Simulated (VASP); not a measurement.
# MgS (R-3m) in VASP: a series of runs

The runs below take MgS through relaxation of the atoms, single point, with LDA.

All numbers are computed with VASP 6.6.1; they aren't measurements. Logs are shortened: lines on timing, memory, paths and dates and some standing lists are left out, and cuts for length are marked.

**1. The cell of the first run**

The structure is trigonal, space group R-3m (No. 166). The conventional cell has a = 3.636 Å, b = 3.636 Å, c = 8.797 Å, α = 90.00°, β = 90.00°, γ = 120.00°. Within 3.4 Å of Mg (site symmetry -3m) lie 6 S at 2.56 Å. Within 3.4 Å of S (site symmetry -3m) lie 6 Mg at 2.56 Å.

**2. Relaxation of the atoms, LDA (strained cell)**

Input file INCAR:

```
PREC     = Accurate       # precision mode
ENCUT    = 520            # plane-wave cutoff, eV
EDIFF    = 1E-7           # SCF threshold, eV
ISMEAR   = 0              # smearing method
SIGMA    = 0.02           # smearing width, eV
LREAL    = F              # projectors in reciprocal space
LASPH    = T              # aspherical terms in the spheres
NELM     = 120            # most SCF steps
ALGO     = Normal         # electronic algorithm
ISIF     = 2              # what is computed and relaxed
LWAVE    = F              # write WAVECAR
LCHARG   = F              # write CHGCAR
GGA      = CA             # functional
IBRION   = 2              # ionic algorithm
NSW      = 60             # ionic steps
EDIFFG   = -0.002         # ionic threshold
GGA_COMPAT= F            
NELMIN   = 4
```

Input file KPOINTS:

```
Automatic mesh
0
Gamma
  6 6 6
```

Input file POSCAR:

```
MgS
1.0
   -0.0209550714      2.5500143482      2.5500143482
    2.5500143482     -0.0209550714      2.5500143482
    2.5500143482      2.5500143482     -0.0209550714
Mg S
1 1
Direct
    0.0000000000      0.0000000000      0.0000000000
    0.5000000000      0.5000000000      0.5000000000
```

Potentials or basis: VASP PAW LDA potentials, release 64 (Mg, S).

Run with:

```
$ cat potpaw_LDA.64/Mg/POTCAR potpaw_LDA.64/S/POTCAR > POTCAR
$ mpirun -np 1 vasp_std > vasp.out
```

OUTCAR:

```text
PREC = Accurate
   ENCUT = 520
   EDIFF = 1E-7
   ISMEAR = 0
   LREAL = F
   LASPH = T
   NELM = 120
   ISIF = 2
   GGA = CA
   IBRION = 2
   NSW = 60
   EDIFFG = -0.002
   NELMIN = 4

 ion  position               nearest neighbor table
   1  0.000  0.000  0.000-   2 2.56   2 2.56   2 2.56   2 2.56   2 2.56   2 2.56
   2  0.500  0.500  0.500-   1 2.56   1 2.56   1 2.56   1 2.56   1 2.56   1 2.56

  LATTYP: Found a trigonal (rhomboedric) cell.
 ALAT       =     3.6063257572
 COS(alpha) =     0.4917657669

  Lattice vectors:

 A1 = (  -0.0209550714,   2.5500143482,   2.5500143482)
 A2 = (   2.5500143482,  -0.0209550714,   2.5500143482)
 A3 = (   2.5500143482,   2.5500143482,  -0.0209550714)

Analysis of symmetry for initial positions (statically):
=====================================================================
 Subroutine PRICEL returns:
 Original cell was already a primitive cell.

 Routine SETGRP: Setting up the symmetry group for a
 trigonal (rhombohedral) supercell.

 Subroutine GETGRP returns: Found 12 space group operations
 (whereof 12 operations were pure point group operations)
 out of a pool of 12 trial point group operations.

The static configuration has the point symmetry D_3d.

Analysis of symmetry for dynamics (positions and initial velocities):
=====================================================================
 Subroutine PRICEL returns:
 Original cell was already a primitive cell.

 Routine SETGRP: Setting up the symmetry group for a
 trigonal (rhombohedral) supercell.

 Subroutine GETGRP returns: Found 12 space group operations
 (whereof 12 operations were pure point group operations)
 out of a pool of 12 trial point group operations.

The dynamic configuration has the point symmetry D_3d.

 Subroutine INISYM returns: Found 12 space group operations
 (whereof 12 operations are pure point group operations),
 and found     1 'primitive' translations

----------------------------------------------------------------------------------------

                                     Primitive cell

  volume of cell :      33.5721

  direct lattice vectors                    reciprocal lattice vectors
    -0.020955071  2.550014348  2.550014348    -0.193676795  0.195281546  0.195281546
     2.550014348 -0.020955071  2.550014348     0.195281546 -0.193676795  0.195281546
     2.550014348  2.550014348 -0.020955071     0.195281546  0.195281546 -0.193676795

  length of vectors
     3.606325757  3.606325757  3.606325757     0.337313601  0.337313601  0.337313601

  position of ions in fractional coordinates (direct lattice)
     0.000000000  0.000000000  0.000000000
     0.500000000  0.500000000  0.500000000

  ion indices of the primitive-cell ions
   primitive index   ion index
                 1           1
                 2           2

----------------------------------------------------------------------------------------

 KPOINTS: Automatic mesh

Automatic generation of k-mesh.
 Grid dimensions read from file:
 generate k-points for:    6    6    6

 Generating k-lattice:

  Cartesian coordinates                     Fractional coordinates (reciprocal lattice)
    -0.032279466  0.032546924  0.032546924     0.166666667  0.000000000  0.000000000
     0.032546924 -0.032279466  0.032546924     0.000000000  0.166666667  0.000000000
     0.032546924  0.032546924 -0.032279466     0.000000000  0.000000000  0.166666667

  Length of vectors
     0.056218933  0.056218933  0.056218933

  Shift w.r.t. Gamma in fractional coordinates (k-lattice)
     0.000000000  0.000000000  0.000000000

 Subroutine IBZKPT returns following result:
 ===========================================

 Found     32 irreducible k-points:

 Following reciprocal coordinates:
            Coordinates               Weight
  0.000000  0.000000  0.000000      1.000000
  0.166667 -0.000000 -0.000000      6.000000
  0.333333 -0.000000 -0.000000      6.000000
  0.500000 -0.000000 -0.000000      3.000000
  0.166667  0.166667 -0.000000      6.000000
  0.333333  0.166667 -0.000000     12.000000
[... 16 lines left out ...]
  0.500000  0.500000  0.166667      6.000000
 -0.333333  0.500000  0.166667     12.000000
 [... further k-points ...]
   k-points           NKPTS =     32   k-points in BZ     NKDIM =     32   number of bands    NBANDS=      8
   number of dos      NEDOS =    301   number of ions     NIONS =      2
   total plane-waves  NPLWV =  21952
   dimension x,y,z NGX =    28 NGY =   28 NGZ =   28
   dimension x,y,z NGXF=    56 NGYF=   56 NGZF=   56
   ions per type =               1   1
   NGX,Y,Z   is equivalent  to a cutoff of  12.91, 12.91, 12.91 a.u.
   NGXF,Y,Z  is equivalent  to a cutoff of  25.82, 25.82, 25.82 a.u.
 SYSTEM =  unknown system
   PREC   = accura    normal or accurate (medium, high low for compatibility)
   ISTART =      0    job   : 0-new  1-cont  2-samecut
   ICHARG =      2    charge: 1-file 2-atom 10-const
   ISPIN  =      1    spin polarized calculation?
   LNONCOLLINEAR =      F non collinear calculations
   LSORBIT =      F    spin-orbit coupling
   LASPH  =      T    aspherical Exc in radial PAW
   ENCUT  =  520.0 eV  38.22 Ry    6.18 a.u.   6.71  6.71  6.71*2*pi/ulx,y,z
   NELM   =    120;   NELMIN=  4; NELMDL= -5     # of ELM steps
   EDIFF  = 0.1E-06   stopping-criterion for ELM
   LREAL  =      F    real-space projection
   EDIFFG = -.2E-02   stopping-criterion for IOM
   NSW    =     60    number of steps for IOM
   IBRION =      2    ionic relax: 0-MD 1-quasi-New 2-CG
   NFREE  =      1    steps in history (QN), initial steepest desc. (CG)
   ISIF   =      2    stress and relaxation
   ISYM   =      2    0-nonsym 1-usesym 2-fastsym
   POTIM  = 0.5000    time-step for ionic-motion
   TEBEG  =    0.0;   TEEND  =   0.0 temperature during run
   PSTRESS=    0.0 pullay stress
   NELECT =       8.0000    total number of electrons
   NUPDOWN=      -1.0000    fix difference up-down
   EMIN   =  10.00;   EMAX   =-10.00  energy-range for DOS
   EFERMI =   0.00;   METHOD = LEGACY
   ISMEAR =     0;   SIGMA  =   0.02  broadening in eV -4-tet -1-fermi 0-gaus
   EFERMI_NEDOS =   21; number of points for ismear=-14 and -15
   IALGO  =     38    algorithm
   IMIX   =      4    mixing-type and parameters
     AMIX     =   0.40;   BMIX     =  1.00
     AMIX_MAG =   1.60;   BMIX_MAG =  1.00
  volume/ion in A,a.u.               =      16.79       113.28
  Fermi-wavevector in a.u.,A,eV,Ry     =   1.014952  1.917981 14.015729  1.030127
  Thomas-Fermi vector in A             =   2.148209
   LORBIT       =      0    0 simple, 1 ext, 2 COOP (PROOUT), +10 PAW based schemes
   GGA     = CA    functional components
   LHFCALC =     F    Hartree Fock is set to
   AEXX    =    0.0000 exact exchange contribution
   IVDW    =     0    specifies the selected vdW correction
   LEPSILON=     F    determine dielectric tensor
   LRPA    =     F    only Hartree local field effects (RPA)
 conjugate gradient relaxation of ions
 non-spin polarized calculation
 Gauss-broadening in eV      SIGMA  =   0.02
  energy-cutoff  :      520.00
  volume of cell :       33.57
 maximum number of plane-waves:       926
   NGX = 13   NGY = 13   NGZ = 13

 number of electron       7.9999999 magnetization

 Free energy of the ion-electron system (eV)
  ---------------------------------------------------
  ext. energy  EPLUGINS =         0.00000000
  ---------------------------------------------------
  free energy    TOTEN  =        -9.58783314 eV

  energy without entropy =       -9.58783314  energy(sigma->0) =       -9.58783314

 E-fermi :   4.2078     XC(G=0): -10.1858

 val. band max:        4.1038793233   @ k =   0.0000   0.0000   0.0000
 cond. band min:       6.6796549621   @ k =   0.5000   0.5000  -0.0000
 fundamental gap:      2.5757756388
 Fermi energy:         4.2077788427

 k-point     1 :       0.0000    0.0000    0.0000
  band No.  band energies     occupation
      1      -8.8979      2.00000
      2       3.9876      2.00000
      3       3.9876      2.00000
      4       4.1039      2.00000
      5       7.9000      0.00000
      6      11.7552      0.00000
      7      11.7552      0.00000
      8      11.9749      0.00000

 k-point     2 :       0.1667   -0.0000   -0.0000
  band No.  band energies     occupation
      1      -8.6111      2.00000
      2       2.2769      2.00000
      3       3.8069      2.00000
      4       3.8996      2.00000
      5       8.9594      0.00000
      6      11.5955      0.00000
      7      12.0757      0.00000
      8      12.2231      0.00000

 k-point     3 :       0.3333   -0.0000   -0.0000
  band No.  band energies     occupation
      1      -7.9083      2.00000
      2      -0.0830      2.00000
      3       3.4976      2.00000
      4       3.5712      2.00000
      5       8.7591      0.00000
      6      11.2376      0.00000
      7      11.3431      0.00000
      8      13.5916      0.00000

 k-point     4 :       0.5000   -0.0000   -0.0000
  band No.  band energies     occupation
      1      -7.4474      2.00000
      2      -1.1570      2.00000
      3       3.3625      2.00000
      4       3.4277      2.00000
      5       8.4988      0.00000
      6      10.7979      0.00000
      7      10.9116      0.00000
      8      14.3936      0.00000

 k-point     5 :       0.1667    0.1667   -0.0000
  band No.  band energies     occupation
      1      -8.5151      2.00000
      2       2.4152      2.00000
      3       3.3975      2.00000
      4       3.4893      2.00000
      5       9.5156      0.00000
      6      10.3254      0.00000
      7      11.8899      0.00000
      8      13.0012      0.00000

 k-point     6 :       0.3333    0.1667   -0.0000
  band No.  band energies     occupation
      1      -7.9481      2.00000
      2       0.6487      2.00000
      3       2.9107      2.00000
      4       3.1102      2.00000
      5       9.3106      0.00000
      6      10.4377      0.00000
      7      11.5223      0.00000
      8      12.8753      0.00000

 k-point     7 :       0.5000    0.1667   -0.0000
  band No.  band energies     occupation
      1      -7.3591      2.00000
      2      -0.7254      2.00000
      3       2.2926      2.00000
      4       3.0624      2.00000
      5       9.0662      0.00000
      6      10.4684      0.00000
      7      11.9128      0.00000
      8      13.4548      0.00000
[... 133 lines left out ...]
 k-point    20 :       0.5000    0.3333    0.1667
  band No.  band energies     occupation
      1      -7.4026      2.00000
      2       0.0914      2.00000
      3       1.6493      2.00000
      4       2.6580      2.00000
      5       9.2560      0.00000
      6      10.4907      0.00000
      7      11.2649      0.00000
      8      13.9712      0.00000

 k-point    21 :      -0.3333    0.3333    0.1667
  band No.  band energies     occupation
      1      -7.0974      2.00000
      2      -0.1973      2.00000
      3       1.0883      2.00000
      4       2.3042      2.00000
      5       9.3168      0.00000
      6      10.6909      0.00000
      7      12.7018      0.00000
      8      13.0316      0.00000

 k-point    22 :      -0.1667    0.3333    0.1667
  band No.  band energies     occupation
      1      -7.4221      2.00000
      2       0.0907      2.00000
      3       1.6283      2.00000
      4       2.6940      2.00000
      5       9.3018      0.00000
      6      10.5336      0.00000
      7      11.4034      0.00000
      8      13.9836      0.00000

 k-point    23 :       0.5000    0.5000    0.1667
  band No.  band energies     occupation
      1      -7.1329      2.00000
      2      -0.1706      2.00000
      3       1.5453      2.00000
      4       2.3913      2.00000
      5       7.5453      0.00000
      6       9.5335      0.00000
      7      14.1008      0.00000
      8      14.2670      0.00000

 k-point    24 :      -0.3333    0.5000    0.1667
  band No.  band energies     occupation
      1      -6.9772      2.00000
      2      -0.0192      2.00000
      3       1.2238      2.00000
      4       1.6318      2.00000
      5       8.3983      0.00000
      6      10.0909      0.00000
      7      13.2056      0.00000
      8      13.9146      0.00000

 [... further k-points ...]

------------------------ aborting loop because EDIFF is reached ----------------------------------------

  FORCE on cell =-STRESS in cart. coord.  units (eV):
  Direction    XX          YY          ZZ          XY          YZ          ZX
  --------------------------------------------------------------------------------------
  -------------------------------------------------------------------------------------
  Total       -0.0319970     -0.0319970     -0.0319970      0.0971939      0.0971939      0.0971939
  in kB       -1.5270100     -1.5270100     -1.5270100      4.6384345      4.6384345      4.6384345
  external PRESSURE =      -1.5270100 kB  Pullay stress =       0.0000000 kB

 VOLUME and BASIS-vectors are now :
 -----------------------------------------------------------------------------
  energy-cutoff  :      520.00
  volume of cell :       33.57
      direct lattice vectors                 reciprocal lattice vectors
    -0.020955071  2.550014348  2.550014348    -0.193676795  0.195281546  0.195281546
     2.550014348 -0.020955071  2.550014348     0.195281546 -0.193676795  0.195281546
     2.550014348  2.550014348 -0.020955071     0.195281546  0.195281546 -0.193676795

 POSITION                                       TOTAL-FORCE (eV/Angst)
 -----------------------------------------------------------------------------------
      0.00000      0.00000      0.00000        -0.000000      0.000000     -0.000000
      2.53954      2.53954      2.53954         0.000000     -0.000000      0.000000
 -----------------------------------------------------------------------------------
    total drift:                                0.000000      0.000000      0.000000

  FREE ENERGIE OF THE ION-ELECTRON SYSTEM (eV)
  ---------------------------------------------------
  free  energy   TOTEN  =        -9.5878331387 eV

  energy  without entropy=       -9.5878331387  energy(sigma->0) =       -9.58783314

 reached required accuracy - stopping structural energy minimisation
```

Run time: 11 s. Hardware: 1 thread of Intel Xeon 8481C, shared host; peak memory 0.14 GiB.

Results:

```yaml
Free_energy: -9.5878 eV
Pressure_after_relaxing: -0.2 GPa
Band_gap_on_the_k_mesh: 2.58 eV (least direct gap 3.80 eV)
```

Final structure:
```xyz
2
Lattice="-0.0210 2.5500 2.5500 2.5500 -0.0210 2.5500 2.5500 2.5500 -0.0210" Properties=species:S:1:pos:R:3 pbc="T T T"
Mg    0.0000    0.0000    0.0000
S     2.5395    2.5395    2.5395
```

Caveat: the cell differs from its parent crystal (strained cell). A k mesh can miss the band edges.

**3. Relaxation of the atoms, LDA (strained cell)**

Input file INCAR:

```
ALGO = Normal
EDIFF = 1E-7
EDIFFG = -0.002
ENCUT = 520
GGA = CA
GGA_COMPAT = F
IBRION = 2
ISIF = 2
ISMEAR = 0
LASPH = T
LCHARG = F
LREAL = F
LWAVE = F
NELM = 120
NELMIN = 4
NSW = 60
PREC = Accurate
SIGMA = 0.02
```

Input file KPOINTS:

```
k-points
0
Gamma
  6 6 6
```

Input file POSCAR:

```
MgS
1.0
   -0.0207984959      2.5499360604      2.5499360604
    2.5499360604     -0.0207984959      2.5499360604
    2.5499360604      2.5499360604     -0.0207984959
Mg S
1 1
Direct
    0.0000000000      0.0000000000      0.0000000000
    0.5000000000      0.5000000000      0.5000000000
```

Potentials or basis: VASP PAW LDA potentials, release 64 (Mg, S).

Run with:

```
$ cat potpaw_LDA.64/Mg/POTCAR potpaw_LDA.64/S/POTCAR > POTCAR
$ mpirun -np 1 vasp_std > vasp.out
```

Wall time 12 s (1 thread of Intel Xeon (Emerald Rapids), shared host); peak memory 0.14 GiB.

It converged, with:

```yaml
Free_energy: -9.5879 eV
Pressure_after_relaxing: -0.1 GPa
Band_gap_on_the_k_mesh: 2.58 eV (least direct gap 3.80 eV)
```

Stress tensor (GPa, compression positive):
```
-0.14  0.46  0.46
 0.46 -0.14  0.46
 0.46  0.46 -0.14
```

Final structure:
```yaml
crystal:
  lattice:
    - [-0.02080, 2.54994, 2.54994]
    - [2.54994, -0.02080, 2.54994]
    - [2.54994, 2.54994, -0.02080]
  atoms:
    - { symbol: Mg, position: [0.00000, 0.00000, 0.00000] }
    - { symbol: S, position: [0.50000, 0.50000, 0.50000] }
```

Levels at points of the mesh, in eV from the valence-band top:
```
           k point  band 1  band 2  band 3  band 4  band 5  band 6  band 7  band 8
(0.00, 0.00, 0.00)  -13.00   -0.12   -0.12    0.00    3.80    7.65    7.65    7.87
(0.50, 0.00, 0.00)  -11.55   -5.26   -0.74   -0.68    4.40    6.69    6.81   10.29
(0.50, 0.50, 0.00)  -11.12   -4.59   -1.95   -1.84    2.58    4.02   12.18   12.81
(0.50, 0.50, 0.50)  -11.50   -5.21   -0.79   -0.79    4.28    6.62    6.62   10.24
```

Caveat: the cell differs from its parent crystal (strained cell). A k mesh can miss the band edges.

**4. Single point, LDA**

Input file INCAR:

```
PREC = Accurate ; ENCUT = 600
EDIFF = 1E-6 ; ISMEAR = 0
SIGMA = 0.01 ; LREAL = F
LASPH = T ; NELM = 120
ALGO = Normal ; ISIF = 2
LWAVE = F ; LCHARG = F
GGA = CA ; NBANDS = 11
GGA_COMPAT = F
```

Input file KPOINTS:

```
regular mesh
0
Gamma
  6 6 6
```

Input file POSCAR:

```
MgS
1.0
   -0.0209550714      2.5500143482      2.5500143482
    2.5500143482     -0.0209550714      2.5500143482
    2.5500143482      2.5500143482     -0.0209550714
Mg S
1 1
Direct
    0.0000000000      0.0000000000      0.0000000000
    0.5000000000      0.5000000000      0.5000000000
```

Run with:

```
$ cat potpaw_LDA.64/Mg/POTCAR potpaw_LDA.64/S/POTCAR > POTCAR
$ mpirun -np 1 vasp_std > vasp.out
```

Wall time 14 s (1 thread of Intel Xeon 8481C, shared host); peak memory 0.15 GiB.

It converged, with:

- Free energy: -9.5882 eV
- Pressure: -0.1 GPa
- Band gap on the k mesh: 2.58 eV (least direct gap 3.80 eV)

Stress tensor (GPa, compression positive):
```
-0.13  0.46  0.46
 0.46 -0.13  0.46
 0.46  0.46 -0.13
```

Levels at points of the mesh, in eV from the valence-band top:
| k point | band 2 | band 3 | band 4 | band 5 | band 6 | band 7 |
| --- | --- | --- | --- | --- | --- | --- |
| (0.00, 0.00, 0.00) | -0.12 | -0.12 | 0.00 | 3.80 | 7.65 | 7.65 |
| (0.50, 0.00, 0.00) | -5.26 | -0.74 | -0.68 | 4.39 | 6.69 | 6.81 |
| (0.50, 0.50, 0.00) | -4.59 | -1.95 | -1.84 | 2.58 | 4.02 | 12.18 |
| (0.50, 0.50, 0.50) | -5.21 | -0.79 | -0.79 | 4.28 | 6.62 | 6.62 |

A k mesh can miss the band edges.
